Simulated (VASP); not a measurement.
Set up this calculation in VASP 6.6.1, as the native input.

```
Task                   : single point
Functional             : PBE
Dispersion             : D4
Potentials or basis    : VASP PAW PBE potentials, release 64 (Fe, O)
Cutoff                 : 600 eV
k mesh                 : 14 × 14 × 14
Occupations            : fermi-dirac, width 0.1 eV
Spin                   : collinear spin, ferromagnetic start
Starting moments       : [3.5, 0.0] μB
Dipole correction      : no
Further INCAR settings : ALGO = Normal; EDIFF = 1e-06; NBANDS = 18
```

The structure of FeO lies in POSCAR:

```
FeO
1.0
    1.4428798550      0.8330470770      2.5195772800
   -1.4428798550      0.8330470770      2.5195772800
    0.0000000000     -1.6660941445      2.5195772800
Fe O
1 1
Direct
    0.0000000000      0.0000000000      0.0000000000
    0.5000000000      0.5000000000      0.5000000000
```

These files were run (other wordings do the same):

INCAR

```
SYSTEM = FeO
PREC = Accurate
ENCUT = 600
EDIFF = 1E-6
ISMEAR = -1
SIGMA = 0.1
LREAL = .False.
LASPH = .True.
NELM = 200
ALGO = Normal
ISIF = 2
LWAVE = .False.
LCHARG = .False.
ISPIN = 2
MAGMOM = 3.5 0
LORBIT = 11
LMAXMIX = 4
GGA = PE
IVDW = 13
NBANDS = 18
GGA_COMPAT = .False.
```

KPOINTS

```
regular mesh
0
Gamma
  14 14 14
  0 0 0
```

Potentials or basis: VASP PAW PBE potentials, release 64 (Fe, O).

Command:

```console
$ cat potpaw_PBE.64/Fe/POTCAR potpaw_PBE.64/O/POTCAR > POTCAR
$ mpirun -np 1 vasp_std > vasp.out
```

It gave:

```json
{
 "Pressure": "16.7 GPa",
 "Net moment": "3.91 μB per cell",
 "Site moments": "Fe +3.53; O +0.30 μB",
 "Valence electrons inside the program's atomic spheres": "Fe 6.92; O 5.04",
 "Dispersion energy per atom": "-0.260 eV"
}
```

Caveat: the cell stands under pressure; a cell with one magnetic atom can't hold antiferromagnetic order, which such compounds often take.

It took 5.3 min on 1 thread of Oxide Virtual Turin-like Processor, with other jobs on the host, peak memory 0.25 GiB.
